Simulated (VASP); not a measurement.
# KCdCO3F (P-6c2) in VASP: single point with PBE

Aim: the single point of KCdCO3F with PBE.

Everything below comes from runs of VASP 6.6.1. Logs are shortened: lines on timing, memory, paths and dates and some standing lists are left out, and cuts for length are marked.

**1. The cell of the first run**

The structure is hexagonal, space group P-6c2 (No. 188). The conventional cell has a = 5.135 Å, b = 5.135 Å, c = 8.846 Å, α = 90.00°, β = 90.00°, γ = 120.00°. K (site symmetry 32) has 6 O at 2.81 Å and 3 F at 2.96 Å and 6 Cd at 3.70 Å and 6 C at 3.70 Å within 3.7 Å. Within 3.0 Å of Cd (site symmetry -6) lie 2 F at 2.21 Å and 6 O at 2.26 to 2.89 Å and 3 C at 2.96 Å. C (site symmetry -6) has 3 O at 1.29 Å within 1.7 Å. Within 1.7 Å of O (site symmetry m) lie 1 C at 1.29 Å. F (site symmetry 32) has 2 Cd at 2.21 Å and 3 K at 2.96 Å within 3.0 Å.

**2. Single point, PBE**

INCAR reads:

```
PREC = Accurate ; ENCUT = 1350
EDIFF = 1E-6 ; ISMEAR = -1
SIGMA = 0.02 ; LREAL = False
LASPH = True ; NELM = 120
ALGO = Normal ; ISIF = 2
LWAVE = False ; LCHARG = False
GGA = PE ; NBANDS = 71
GGA_COMPAT = False
```

KPOINTS reads:

```
regular mesh
0
Gamma
  5 5 3
```

POSCAR reads:

```
KCdCO3F
1.0
    5.1349000000      0.0000000000      0.0000000000
   -2.5674500000      4.4469538459      0.0000000000
    0.0000000000      0.0000000000      8.8460000000
K Cd C O F
2 2 2 6 2
Direct
    0.6666666667      0.3333333333      0.5000000000
    0.6666666667      0.3333333333      0.0000000000
    0.0000000000      0.0000000000      0.2500000000
    0.0000000000      0.0000000000      0.7500000000
    0.3333333333      0.6666666667      0.2500000000
    0.3333333333      0.6666666667      0.7500000000
    0.4129067715      0.9487197200      0.2500000000
    0.5358129485      0.5870932285      0.2500000000
    0.0512802800      0.4641870515      0.2500000000
    0.0512802800      0.5870932285      0.7500000000
    0.4129067715      0.4641870515      0.7500000000
    0.5358129485      0.9487197200      0.7500000000
    0.0000000000      0.0000000000      0.5000000000
    0.0000000000      0.0000000000      0.0000000000
```

Potentials or basis: VASP PAW PBE potentials, release 64 (K_sv, Cd_sv_GW, C_h, O_h, F_h).

Command:

```
$ cat potpaw_PBE.64/K_sv/POTCAR potpaw_PBE.64/Cd_sv_GW/POTCAR potpaw_PBE.64/C_h/POTCAR potpaw_PBE.64/O_h/POTCAR potpaw_PBE.64/F_h/POTCAR > POTCAR
$ mpirun -np 1 vasp_std > vasp.out
```

OUTCAR:

```text
PREC = Accurate
   ENCUT = 1350
   EDIFF = 1E-6
   ISMEAR = -1
   LREAL = False
   LASPH = True
   NELM = 120
   ISIF = 2
   GGA = PE

 ion  position               nearest neighbor table
   1  0.667  0.333  0.500-
   2  0.667  0.333  0.000-
   3  0.000  0.000  0.250-
   4  0.000  0.000  0.750-
   5  0.333  0.667  0.250-   7 1.29   9 1.29   8 1.29
   6  0.333  0.667  0.750-  10 1.29  12 1.29  11 1.29
   7  0.413  0.949  0.250-   5 1.29
   8  0.536  0.587  0.250-   5 1.29
   9  0.051  0.464  0.250-   5 1.29
  10  0.051  0.587  0.750-   6 1.29
  11  0.413  0.464  0.750-   6 1.29
  12  0.536  0.949  0.750-   6 1.29
  13  0.000  0.000  0.500-
  14  0.000  0.000  0.000-

  LATTYP: Found a hexagonal cell.
 ALAT       =     5.1349000000
 C/A-ratio  =     1.7227209878

  Lattice vectors:

 A1 = (   5.1349000000,   0.0000000000,   0.0000000000)
 A2 = (  -2.5674500000,   4.4469538459,   0.0000000000)
 A3 = (   0.0000000000,   0.0000000000,   8.8460000000)

Analysis of symmetry for initial positions (statically):
=====================================================================
 Subroutine PRICEL returns:
 Original cell was already a primitive cell.

 Routine SETGRP: Setting up the symmetry group for a
 hexagonal supercell.

 Subroutine GETGRP returns: Found 12 space group operations
 (whereof  6 operations were pure point group operations)
 out of a pool of 24 trial point group operations.

The static configuration has the point symmetry D_3 .
 The point group associated with its full space group is D_3h.

Analysis of symmetry for dynamics (positions and initial velocities):
=====================================================================
 Subroutine PRICEL returns:
 Original cell was already a primitive cell.

 Routine SETGRP: Setting up the symmetry group for a
 hexagonal supercell.

 Subroutine GETGRP returns: Found 12 space group operations
 (whereof  6 operations were pure point group operations)
 out of a pool of 24 trial point group operations.

The dynamic configuration has the point symmetry D_3 .
 The point group associated with its full space group is D_3h.

 Subroutine INISYM returns: Found 12 space group operations
 (whereof  6 operations are pure point group operations),
 and found     1 'primitive' translations

----------------------------------------------------------------------------------------

                                     Primitive cell

  volume of cell :     201.9954

  direct lattice vectors                    reciprocal lattice vectors
     5.134900000  0.000000000  0.000000000     0.194745759  0.112436517  0.000000000
    -2.567450000  4.446953846  0.000000000     0.000000000  0.224873033  0.000000000
     0.000000000  0.000000000  8.846000000     0.000000000  0.000000000  0.113045444

  length of vectors
     5.134900000  5.134900000  8.846000000     0.224873033  0.224873033  0.113045444

  position of ions in fractional coordinates (direct lattice)
     0.666666667  0.333333333  0.500000000
     0.666666667  0.333333333  0.000000000
     0.000000000  0.000000000  0.250000000
     0.000000000  0.000000000  0.750000000
     0.333333333  0.666666667  0.250000000
     0.333333333  0.666666667  0.750000000
     0.412906771  0.948719720  0.250000000
     0.535812949  0.587093229  0.250000000
     0.051280280  0.464187051  0.250000000
     0.051280280  0.587093229  0.750000000
     0.412906771  0.464187051  0.750000000
     0.535812949  0.948719720  0.750000000
     0.000000000  0.000000000  0.500000000
     0.000000000  0.000000000  0.000000000

  ion indices of the primitive-cell ions
   primitive index   ion index
                 1           1
                 2           2
                 3           3
                 4           4
                 5           5
                 6           6
                 7           7
                 8           8
                 9           9
                10          10
                11          11
                12          12
                13          13
                14          14

----------------------------------------------------------------------------------------

 KPOINTS: regular mesh

Automatic generation of k-mesh.
 Grid dimensions read from file:
 generate k-points for:    5    5    3

 Generating k-lattice:

  Cartesian coordinates                     Fractional coordinates (reciprocal lattice)
     0.038949152  0.022487303  0.000000000     0.200000000  0.000000000  0.000000000
     0.000000000  0.044974607  0.000000000     0.000000000  0.200000000  0.000000000
     0.000000000  0.000000000  0.037681815     0.000000000  0.000000000  0.333333333

  Length of vectors
     0.044974607  0.044974607  0.037681815

  Shift w.r.t. Gamma in fractional coordinates (k-lattice)
     0.000000000  0.000000000  0.000000000

 Subroutine IBZKPT returns following result:
 ===========================================

 Found     10 irreducible k-points:

 Following reciprocal coordinates:
            Coordinates               Weight
  0.000000  0.000000  0.000000      1.000000
  0.200000 -0.000000  0.000000      6.000000
  0.400000  0.000000  0.000000      6.000000
  0.200000  0.200000  0.000000      6.000000
  0.400000  0.200000  0.000000      6.000000
  0.000000  0.000000  0.333333      2.000000
  0.200000 -0.000000  0.333333     12.000000
  0.400000  0.000000  0.333333     12.000000
  0.200000  0.200000  0.333333     12.000000
  0.400000  0.200000  0.333333     12.000000
   k-points           NKPTS =     10   k-points in BZ     NKDIM =     10   number of bands    NBANDS=     71
   number of dos      NEDOS =    301   number of ions     NIONS =     14
   total plane-waves  NPLWV = 442368
   dimension x,y,z NGX =    64 NGY =   64 NGZ =  108
   dimension x,y,z NGXF=   128 NGYF=  128 NGZF=  216
   ions per type =               2   2   2   6   2
   NGX,Y,Z   is equivalent  to a cutoff of  20.72, 20.72, 20.30 a.u.
   NGXF,Y,Z  is equivalent  to a cutoff of  41.44, 41.44, 40.59 a.u.
 SYSTEM =  unknown system
   PREC   = accura    normal or accurate (medium, high low for compatibility)
   ISTART =      0    job   : 0-new  1-cont  2-samecut
   ICHARG =      2    charge: 1-file 2-atom 10-const
   ISPIN  =      1    spin polarized calculation?
   LNONCOLLINEAR =      F non collinear calculations
   LSORBIT =      F    spin-orbit coupling
   LASPH  =      T    aspherical Exc in radial PAW
   ENCUT  = 1350.0 eV  99.22 Ry    9.96 a.u.  15.38 15.38 26.50*2*pi/ulx,y,z
   NELM   =    120;   NELMIN=  2; NELMDL= -5     # of ELM steps
   EDIFF  = 0.1E-05   stopping-criterion for ELM
   LREAL  =      F    real-space projection
   EDIFFG = 0.1E-04   stopping-criterion for IOM
   NSW    =      0    number of steps for IOM
   IBRION =     -1    ionic relax: 0-MD 1-quasi-New 2-CG
   NFREE  =      0    steps in history (QN), initial steepest desc. (CG)
   ISIF   =      2    stress and relaxation
   ISYM   =      2    0-nonsym 1-usesym 2-fastsym
   POTIM  = 0.5000    time-step for ionic-motion
   TEBEG  =    0.0;   TEEND  =   0.0 temperature during run
   PSTRESS=    0.0 pullay stress
   NELECT =     116.0000    total number of electrons
   NUPDOWN=      -1.0000    fix difference up-down
   EMIN   =  10.00;   EMAX   =-10.00  energy-range for DOS
   EFERMI =   0.00;   METHOD = LEGACY
   ISMEAR =    -1;   SIGMA  =   0.02  broadening in eV -4-tet -1-fermi 0-gaus
   EFERMI_NEDOS =   21; number of points for ismear=-14 and -15
   IALGO  =     38    algorithm
   IMIX   =      4    mixing-type and parameters
     AMIX     =   0.40;   BMIX     =  1.00
     AMIX_MAG =   1.60;   BMIX_MAG =  1.00
  volume/ion in A,a.u.               =      14.43        97.37
  Fermi-wavevector in a.u.,A,eV,Ry     =   1.360756  2.571456 25.193328  1.851657
  Thomas-Fermi vector in A             =   2.487391
   LORBIT       =      0    0 simple, 1 ext, 2 COOP (PROOUT), +10 PAW based schemes
   GGA     = PE    functional components
   LHFCALC =     F    Hartree Fock is set to
   AEXX    =    0.0000 exact exchange contribution
   IVDW    =     0    specifies the selected vdW correction
   LEPSILON=     F    determine dielectric tensor
   LRPA    =     F    only Hartree local field effects (RPA)
 non-spin polarized calculation
  energy-cutoff  :     1350.00
  volume of cell :      202.00
 maximum number of plane-waves:     22865
 NGX is ok and might be reduce to    64

 number of electron     116.0000002 magnetization

 Free energy of the ion-electron system (eV)
  ---------------------------------------------------
  ext. energy  EPLUGINS =         0.00000000
  ---------------------------------------------------
  free energy    TOTEN  =       -80.63998743 eV

  energy without entropy =      -80.63998743  energy(sigma->0) =      -80.63998743

 E-fermi :   1.6279     XC(G=0):  -9.3195

 val. band max:        0.8699716817   @ k =   0.2000  -0.0000   0.0000
 cond. band min:       3.9915267579   @ k =   0.0000   0.0000   0.0000
 fundamental gap:      3.1215550762
 Fermi energy:         1.6278918910

 k-point     1 :       0.0000    0.0000    0.0000
  band No.  band energies     occupation
      1     -99.0414      2.00000
      2     -99.0414      2.00000
      3     -60.1487      2.00000
      4     -60.1487      2.00000
      5     -60.1487      2.00000
      6     -60.1487      2.00000
[... 62 lines left out ...]
     69      10.3680      0.00000
     70      10.3739      0.00000

 k-point     2 :       0.2000   -0.0000    0.0000
  band No.  band energies     occupation
      1     -99.0414      2.00000
      2     -99.0414      2.00000
      3     -60.1487      2.00000
      4     -60.1487      2.00000
      5     -60.1487      2.00000
      6     -60.1487      2.00000
[... 62 lines left out ...]
     69      10.2862      0.00000
     70      10.4938      0.00000

 k-point     3 :       0.4000    0.0000    0.0000
  band No.  band energies     occupation
      1     -99.0414      2.00000
      2     -99.0414      2.00000
      3     -60.1487      2.00000
      4     -60.1487      2.00000
      5     -60.1487      2.00000
      6     -60.1487      2.00000
[... 500 lines left out ...]
     69      10.2839      0.00000
     70      10.3992      0.00000

 k-point    10 :       0.4000    0.2000    0.3333
  band No.  band energies     occupation
      1     -99.0414      2.00000
      2     -99.0414      2.00000
      3     -60.1487      2.00000
      4     -60.1487      2.00000
      5     -60.1487      2.00000
      6     -60.1487      2.00000
[... 62 lines left out ...]
     69      10.0851      0.00000
     70      10.1780      0.00000
 [bands above 70 left out]

------------------------ aborting loop because EDIFF is reached ----------------------------------------

  FORCE on cell =-STRESS in cart. coord.  units (eV):
  Direction    XX          YY          ZZ          XY          YZ          ZX
  --------------------------------------------------------------------------------------
  -------------------------------------------------------------------------------------
  Total        3.3334374      3.3334374      4.2939674      0.0000000      0.0000000     -0.0000000
  in kB       26.4399934     26.4399934     34.0586771      0.0000000      0.0000000     -0.0000000
  external PRESSURE =      28.9795546 kB  Pullay stress =       0.0000000 kB

 VOLUME and BASIS-vectors are now :
 -----------------------------------------------------------------------------
  energy-cutoff  :     1350.00
  volume of cell :      202.00
      direct lattice vectors                 reciprocal lattice vectors
     5.134900000  0.000000000  0.000000000     0.194745759  0.112436517  0.000000000
    -2.567450000  4.446953846  0.000000000     0.000000000  0.224873033  0.000000000
     0.000000000  0.000000000  8.846000000     0.000000000  0.000000000  0.113045444

 POSITION                                       TOTAL-FORCE (eV/Angst)
 -----------------------------------------------------------------------------------
      2.56745      1.48232      4.42300        -0.000000      0.000000      0.000000
      2.56745      1.48232      0.00000        -0.000000      0.000000      0.000000
      0.00000      0.00000      2.21150        -0.000000      0.000000     -0.000000
      0.00000      0.00000      6.63450        -0.000000      0.000000     -0.000000
     -0.00000      2.96464      2.21150        -0.000000      0.000000      0.000000
     -0.00000      2.96464      6.63450        -0.000000      0.000000      0.000000
     -0.31556      4.21891      2.21150        -0.003396      0.003028      0.000000
      1.24401      2.61078      2.21150         0.004321      0.001427     -0.000000
     -0.92846      2.06422      2.21150        -0.000925     -0.004455      0.000000
     -1.24401      2.61078      6.63450        -0.004321      0.001427     -0.000000
      0.92846      2.06422      6.63450         0.000925     -0.004455      0.000000
      0.31556      4.21891      6.63450         0.003396      0.003028      0.000000
      0.00000      0.00000      4.42300        -0.000000      0.000000      0.000000
      0.00000      0.00000      0.00000        -0.000000      0.000000      0.000000
 -----------------------------------------------------------------------------------
    total drift:                                0.000004     -0.000002      0.000000

  FREE ENERGIE OF THE ION-ELECTRON SYSTEM (eV)
  ---------------------------------------------------
  free  energy   TOTEN  =       -80.6399874273 eV

  energy  without entropy=      -80.6399874273  energy(sigma->0) =      -80.63998743
```

It took 13 min on 1 thread of AMD EPYC 9R45 (Zen 5), shared host; peak memory 1.2 GiB.

What came out:

```yaml
Free_energy: -80.6400 eV
Pressure: 2.9 GPa
Largest_force: 0.005 eV/Å
Band_gap_on_the_k_mesh: 3.12 eV
```

Forces on the atoms (eV/Å):
```
K    0.000  0.000  0.000
K    0.000  0.000  0.000
Cd   0.000  0.000  0.000
Cd   0.000  0.000  0.000
C    0.000  0.000  0.000
C    0.000  0.000  0.000
O   -0.003  0.003  0.000
O    0.004  0.001  0.000
O   -0.001 -0.004  0.000
O   -0.004  0.001  0.000
O    0.001 -0.004  0.000
O    0.003  0.003  0.000
F    0.000  0.000  0.000
F    0.000  0.000  0.000
```

A k mesh can miss the band edges.
